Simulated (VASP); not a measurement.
# PtS2 (l.b) in VASP: single point with LDA

Aim: the single point of PtS2 (l.b) with LDA.

Everything below comes from runs of VASP 6.6.1. Logs are shortened: lines on timing, memory, paths and dates and some standing lists are left out, and cuts for length are marked.

**1. The cell of the first run**

The cell holds a slab with vacuum, 3 atoms: a = 3.490 Å, b = 3.490 Å, c = 24.080 Å, α = 90.00°, β = 90.00°, γ = 120.00°.

**2. Single point, LDA**

The input, INCAR:

```
ALGO = Normal ; DIPOL = 0.5 0.5 0.638
EDIFF = 1E-6 ; ENCUT = 400
GGA = CA ; GGA_COMPAT = False
IDIPOL = 3 ; ISIF = 2
ISMEAR = 0 ; LASPH = True
LCHARG = False ; LDIPOL = True
LREAL = False ; LWAVE = False
NBANDS = 18 ; NELM = 120
NELMDL = -8 ; PREC = Accurate
SIGMA = 0.04
```

The input, KPOINTS:

```
k-points
0
Gamma
  12 12 1
```

The input, POSCAR:

```
PtS2
1.0
    3.4900283493      0.0000000000      0.0000000000
   -1.7450141747      3.0224532104      0.0000000000
    0.0000000000      0.0000000000     24.0800000000
S Pt
2 1
Direct
    0.3333333333      0.6666666667      0.5865015185
    0.0000000000      0.0000000000      0.6886443105
    0.6666666667      0.3333333333      0.6375889039
```

Potentials or basis: VASP PAW LDA potentials, release 64 (S, Pt).

On the command line:

```bash
$ cat potpaw_LDA.64/S/POTCAR potpaw_LDA.64/Pt/POTCAR > POTCAR
$ mpirun -np 1 vasp_std > vasp.out
```

OUTCAR:

```text
EDIFF = 1E-6
   ENCUT = 400
   GGA = CA
   ISIF = 2
   ISMEAR = 0
   LASPH = True
   LREAL = False
   NELM = 120
   NELMDL = -8
   PREC = Accurate

 ion  position               nearest neighbor table
   1  0.333  0.667  0.587-   3 2.36   3 2.36   3 2.36
   2  0.000  0.000  0.689-   3 2.36   3 2.36   3 2.36
   3  0.667  0.333  0.638-   2 2.36   2 2.36   2 2.36   1 2.36   1 2.36   1 2.36

  LATTYP: Found a hexagonal cell.
 ALAT       =     3.4900283493
 C/A-ratio  =     6.8996574211

  Lattice vectors:

 A1 = (   3.4900283493,   0.0000000000,   0.0000000000)
 A2 = (  -1.7450141747,   3.0224532104,   0.0000000000)
 A3 = (   0.0000000000,   0.0000000000,  24.0800000000)

Analysis of symmetry for initial positions (statically):
=====================================================================
 Subroutine PRICEL returns:
 Original cell was already a primitive cell.

 Routine SETGRP: Setting up the symmetry group for a
 hexagonal supercell.

 Subroutine GETGRP returns: Found  6 space group operations
 (whereof  6 operations were pure point group operations)
 out of a pool of 24 trial point group operations.

The static configuration has the point symmetry C_3v.

Analysis of symmetry for dynamics (positions and initial velocities):
=====================================================================
 Subroutine PRICEL returns:
 Original cell was already a primitive cell.

 Routine SETGRP: Setting up the symmetry group for a
 hexagonal supercell.

 Subroutine GETGRP returns: Found  6 space group operations
 (whereof  6 operations were pure point group operations)
 out of a pool of 24 trial point group operations.

The dynamic configuration has the point symmetry C_3v.

 Subroutine INISYM returns: Found  6 space group operations
 (whereof  6 operations are pure point group operations),
 and found     1 'primitive' translations

----------------------------------------------------------------------------------------

                                     Primitive cell

  volume of cell :     254.0066

  direct lattice vectors                    reciprocal lattice vectors
     3.490028349  0.000000000  0.000000000     0.286530624  0.165428533  0.000000000
    -1.745014175  3.022453210  0.000000000     0.000000000  0.330857066  0.000000000
     0.000000000  0.000000000 24.080000000     0.000000000  0.000000000  0.041528239

  length of vectors
     3.490028349  3.490028349 24.080000000     0.330857066  0.330857066  0.041528239

  position of ions in fractional coordinates (direct lattice)
     0.333333333  0.666666667  0.586501519
     0.000000000  0.000000000  0.688644311
     0.666666667  0.333333333  0.637588904

  ion indices of the primitive-cell ions
   primitive index   ion index
                 1           1
                 2           2
                 3           3

----------------------------------------------------------------------------------------

 KPOINTS: k-points

Automatic generation of k-mesh.
 Grid dimensions read from file:
 generate k-points for:   12   12    1

 Generating k-lattice:

  Cartesian coordinates                     Fractional coordinates (reciprocal lattice)
     0.023877552  0.013785711  0.000000000     0.083333333  0.000000000  0.000000000
     0.000000000  0.027571422  0.000000000     0.000000000  0.083333333  0.000000000
     0.000000000  0.000000000  0.041528239     0.000000000  0.000000000  1.000000000

  Length of vectors
     0.027571422  0.027571422  0.041528239

  Shift w.r.t. Gamma in fractional coordinates (k-lattice)
     0.000000000  0.000000000  0.000000000

 Subroutine IBZKPT returns following result:
 ===========================================

 Found     19 irreducible k-points:

 Following reciprocal coordinates:
            Coordinates               Weight
  0.000000  0.000000  0.000000      1.000000
  0.083333  0.000000  0.000000      6.000000
  0.166667  0.000000  0.000000      6.000000
  0.250000  0.000000  0.000000      6.000000
  0.333333  0.000000  0.000000      6.000000
  0.416667  0.000000  0.000000      6.000000
[... 11 lines left out ...]
  0.333333  0.250000  0.000000     12.000000
  0.333333  0.333333  0.000000      2.000000
   k-points           NKPTS =     19   k-points in BZ     NKDIM =     19   number of bands    NBANDS=     18
   number of dos      NEDOS =    301   number of ions     NIONS =      3
   total plane-waves  NPLWV =  92160
   dimension x,y,z NGX =    24 NGY =   24 NGZ =  160
   dimension x,y,z NGXF=    48 NGYF=   48 NGZF=  320
   ions per type =               2   1
   NGX,Y,Z   is equivalent  to a cutoff of  11.43, 11.43, 11.05 a.u.
   NGXF,Y,Z  is equivalent  to a cutoff of  22.86, 22.86, 22.09 a.u.
 SYSTEM =  unknown system
   PREC   = accura    normal or accurate (medium, high low for compatibility)
   ISTART =      0    job   : 0-new  1-cont  2-samecut
   ICHARG =      2    charge: 1-file 2-atom 10-const
   ISPIN  =      1    spin polarized calculation?
   LNONCOLLINEAR =      F non collinear calculations
   LSORBIT =      F    spin-orbit coupling
   LASPH  =      T    aspherical Exc in radial PAW
   ENCUT  =  400.0 eV  29.40 Ry    5.42 a.u.   5.69  5.69 39.27*2*pi/ulx,y,z
   NELM   =    120;   NELMIN=  2; NELMDL= -8     # of ELM steps
   EDIFF  = 0.1E-05   stopping-criterion for ELM
   LREAL  =      F    real-space projection
   EDIFFG = 0.1E-04   stopping-criterion for IOM
   NSW    =      0    number of steps for IOM
   IBRION =     -1    ionic relax: 0-MD 1-quasi-New 2-CG
   NFREE  =      0    steps in history (QN), initial steepest desc. (CG)
   ISIF   =      2    stress and relaxation
   ISYM   =      2    0-nonsym 1-usesym 2-fastsym
   POTIM  = 0.5000    time-step for ionic-motion
   TEBEG  =    0.0;   TEEND  =   0.0 temperature during run
   PSTRESS=    0.0 pullay stress
   NELECT =      22.0000    total number of electrons
   NUPDOWN=      -1.0000    fix difference up-down
   EMIN   =  10.00;   EMAX   =-10.00  energy-range for DOS
   EFERMI =   0.00;   METHOD = LEGACY
   ISMEAR =     0;   SIGMA  =   0.04  broadening in eV -4-tet -1-fermi 0-gaus
   EFERMI_NEDOS =   21; number of points for ismear=-14 and -15
   IALGO  =     38    algorithm
   IMIX   =      4    mixing-type and parameters
     AMIX     =   0.40;   BMIX     =  1.00
     AMIX_MAG =   1.60;   BMIX_MAG =  1.00
  volume/ion in A,a.u.               =      84.67       571.37
  Fermi-wavevector in a.u.,A,eV,Ry     =   0.724326  1.368778  7.138271  0.524648
  Thomas-Fermi vector in A             =   1.814767
   LORBIT       =      0    0 simple, 1 ext, 2 COOP (PROOUT), +10 PAW based schemes
   GGA     = CA    functional components
   LHFCALC =     F    Hartree Fock is set to
   AEXX    =    0.0000 exact exchange contribution
   IVDW    =     0    specifies the selected vdW correction
   LEPSILON=     F    determine dielectric tensor
   LRPA    =     F    only Hartree local field effects (RPA)
 non-spin polarized calculation
 Gauss-broadening in eV      SIGMA  =   0.04
  energy-cutoff  :      400.00
  volume of cell :      254.01
 maximum number of plane-waves:      4634
 NGX is ok and might be reduce to    24
   NGX = 11   NGY = 11   NGZ = 79

 dipolmoment           0.000000      0.000000     -0.000001 electrons x Angstroem

 number of electron      22.0000000 magnetization

 dipolmoment           0.000000      0.000000      0.000001 electrons x Angstroem

 Free energy of the ion-electron system (eV)
  ---------------------------------------------------
  ext. energy  EPLUGINS =         0.00000000
  ---------------------------------------------------
  free energy    TOTEN  =       -17.98576587 eV

  energy without entropy =      -17.98576587  energy(sigma->0) =      -17.98576587

 E-fermi :  -3.6617     XC(G=0):  -2.8347

 val. band max:       -3.8710131894   @ k =   0.1667   0.1667   0.0000
 cond. band min:      -2.0604876418   @ k =   0.2500   0.0000   0.0000
 fundamental gap:      1.8105255476
 Fermi energy:        -3.6616916681

 k-point     1 :       0.0000    0.0000    0.0000
  band No.  band energies     occupation
      1     -18.1852      2.00000
      2     -15.7691      2.00000
      3      -9.7452      2.00000
      4      -9.7452      2.00000
      5      -9.4198      2.00000
      6      -6.9629      2.00000
[... 10 lines left out ...]
     17       2.6665      0.00000
     18       3.4080      0.00000

 k-point     2 :       0.0833    0.0000    0.0000
  band No.  band energies     occupation
      1     -18.0902      2.00000
      2     -15.7913      2.00000
      3      -9.7402      2.00000
      4      -9.6876      2.00000
      5      -9.3335      2.00000
      6      -7.1025      2.00000
[... 10 lines left out ...]
     17       2.7914      0.00000
     18       3.5251      0.00000

 k-point     3 :       0.1667    0.0000    0.0000
  band No.  band energies     occupation
      1     -17.8165      2.00000
      2     -15.8520      2.00000
      3      -9.7047      2.00000
      4      -9.5347      2.00000
      5      -9.0858      2.00000
      6      -7.5573      2.00000
[... 10 lines left out ...]
     17       3.1564      0.00000
     18       3.7397      0.00000

 k-point     4 :       0.2500    0.0000    0.0000
  band No.  band energies     occupation
      1     -17.4019      2.00000
      2     -15.9330      2.00000
      3      -9.6329      2.00000
      4      -9.3496      2.00000
      5      -8.7685      2.00000
      6      -8.2016      2.00000
[... 10 lines left out ...]
     17       3.7365      0.00000
     18       4.3015      0.00000

 k-point     5 :       0.3333    0.0000    0.0000
  band No.  band energies     occupation
      1     -16.9288      2.00000
      2     -16.0007      2.00000
      3      -9.8107      2.00000
      4      -9.2196      2.00000
      5      -8.8222      2.00000
      6      -8.1092      2.00000
[... 10 lines left out ...]
     17       4.0350      0.00000
     18       4.5489      0.00000

 k-point     6 :       0.4167    0.0000    0.0000
  band No.  band energies     occupation
      1     -16.5582      2.00000
      2     -16.0025      2.00000
      3     -10.3533      2.00000
      4      -9.1735      2.00000
      5      -8.5373      2.00000
      6      -7.8352      2.00000
[... 10 lines left out ...]
     17       4.7248      0.00000
     18       5.5433      0.00000

 k-point     7 :       0.5000    0.0000    0.0000
  band No.  band energies     occupation
      1     -16.4419      2.00000
      2     -15.9607      2.00000
      3     -10.6083      2.00000
      4      -9.1673      2.00000
      5      -8.1978      2.00000
      6      -7.9179      2.00000
[... 10 lines left out ...]
     17       5.2871      0.00000
     18       6.0425      0.00000

 k-point     8 :       0.0833    0.0833    0.0000
  band No.  band energies     occupation
      1     -17.9057      2.00000
      2     -15.8328      2.00000
      3      -9.7145      2.00000
      4      -9.5869      2.00000
      5      -9.1675      2.00000
      6      -7.3005      2.00000
[... 10 lines left out ...]
     17       3.2922      0.00000
     18       3.7476      0.00000
[... 124 lines left out ...]
     17       4.8631      0.00000
     18       4.9883      0.00000

 k-point    15 :       0.3333    0.1667    0.0000
  band No.  band energies     occupation
      1     -16.3880      2.00000
      2     -16.0458      2.00000
      3     -10.0819      2.00000
      4      -9.3077      2.00000
      5      -8.4448      2.00000
      6      -7.7526      2.00000
[... 10 lines left out ...]
     17       5.1048      0.00000
     18       5.7791      0.00000

 k-point    16 :       0.4167    0.1667    0.0000
  band No.  band energies     occupation
      1     -16.2914      2.00000
      2     -16.0022      2.00000
      3     -10.2852      2.00000
      4      -9.3042      2.00000
      5      -8.3090      2.00000
      6      -7.6881      2.00000
[... 10 lines left out ...]
     17       5.2336      0.00000
     18       5.5249      0.00000

 k-point    17 :       0.2500    0.2500    0.0000
  band No.  band energies     occupation
      1     -16.3637      2.00000
      2     -16.0802      2.00000
      3      -9.7961      2.00000
      4      -9.3329      2.00000
      5      -8.6534      2.00000
      6      -7.8172      2.00000
[... 10 lines left out ...]
     17       5.5543      0.00000
     18       5.7096      0.00000

 k-point    18 :       0.3333    0.2500    0.0000
  band No.  band energies     occupation
      1     -16.1687      2.00000
      2     -16.0610      2.00000
      3      -9.8951      2.00000
      4      -9.3575      2.00000
      5      -8.8164      2.00000
      6      -7.5947      2.00000
[... 10 lines left out ...]
     17       5.5947      0.00000
     18       6.0071      0.00000

 k-point    19 :       0.3333    0.3333    0.0000
  band No.  band energies     occupation
      1     -16.0769      2.00000
      2     -16.0747      2.00000
      3      -9.4991      2.00000
      4      -9.3791      2.00000
      5      -9.3779      2.00000
      6      -7.4902      2.00000
[... 10 lines left out ...]
     17       5.4975      0.00000
     18       5.7180      0.00000

------------------------ aborting loop because EDIFF is reached ----------------------------------------

 vacuum level on the upper side and lower side of the slab       (xc-potential included)        -0.219        -0.219

  FORCE on cell =-STRESS in cart. coord.  units (eV):
  Direction    XX          YY          ZZ          XY          YZ          ZX
  --------------------------------------------------------------------------------------
  -------------------------------------------------------------------------------------
  Total        0.3791033      0.3791033     -0.1440336     -0.0000000      0.0000000     -0.0000000
  in kB        2.3912399      2.3912399     -0.9085096     -0.0000000      0.0000000     -0.0000000
  external PRESSURE =       1.2913234 kB  Pullay stress =       0.0000000 kB

 VOLUME and BASIS-vectors are now :
 -----------------------------------------------------------------------------
  energy-cutoff  :      400.00
  volume of cell :      254.01
      direct lattice vectors                 reciprocal lattice vectors
     3.490028349  0.000000000  0.000000000     0.286530624  0.165428533  0.000000000
    -1.745014175  3.022453210  0.000000000     0.000000000  0.330857066  0.000000000
     0.000000000  0.000000000 24.080000000     0.000000000  0.000000000  0.041528239

 POSITION                                       TOTAL-FORCE (eV/Angst)
 -----------------------------------------------------------------------------------
     -0.00000      2.01497     14.12296         0.000000     -0.000000      0.053394
      0.00000      0.00000     16.58255        -0.000000      0.000000     -0.046019
      1.74501      1.00748     15.35314         0.000000      0.000000     -0.007375
 -----------------------------------------------------------------------------------
    total drift:                                0.000000     -0.000000      0.000040

  FREE ENERGIE OF THE ION-ELECTRON SYSTEM (eV)
  ---------------------------------------------------
  free  energy   TOTEN  =       -17.9857658716 eV

  energy  without entropy=      -17.9857658716  energy(sigma->0) =      -17.98576587

 vacuum level on the upper side and lower side of the slab         2.453         2.453
```

Wall time 2.5 min (1 thread of Intel Xeon 8259CL, shared host); peak memory 0.25 GiB.

What came out:

```yaml
Free_energy: -17.9858 eV
Largest_force: 0.053 eV/Å
Band_gap_on_the_k_mesh: 1.81 eV, indirect (least direct gap 1.98 eV)
```

Forces on the atoms (eV/Å):
```
S    0.000  0.000  0.053
S    0.000  0.000 -0.046
Pt   0.000  0.000 -0.007
```

Levels at points of the mesh, in eV from the valence-band top:
```csv
k point,band 9,band 10,band 11,band 12,band 13,band 14
"(0.00, 0.00, 0.00)",-0.81,-0.21,-0.21,3.40,3.40,5.53
"(0.50, 0.00, 0.00)",-2.04,-1.74,-1.51,3.03,3.15,5.51
```

Caveat: spin-orbit coupling is left out, which moves the levels of the heavy elements.
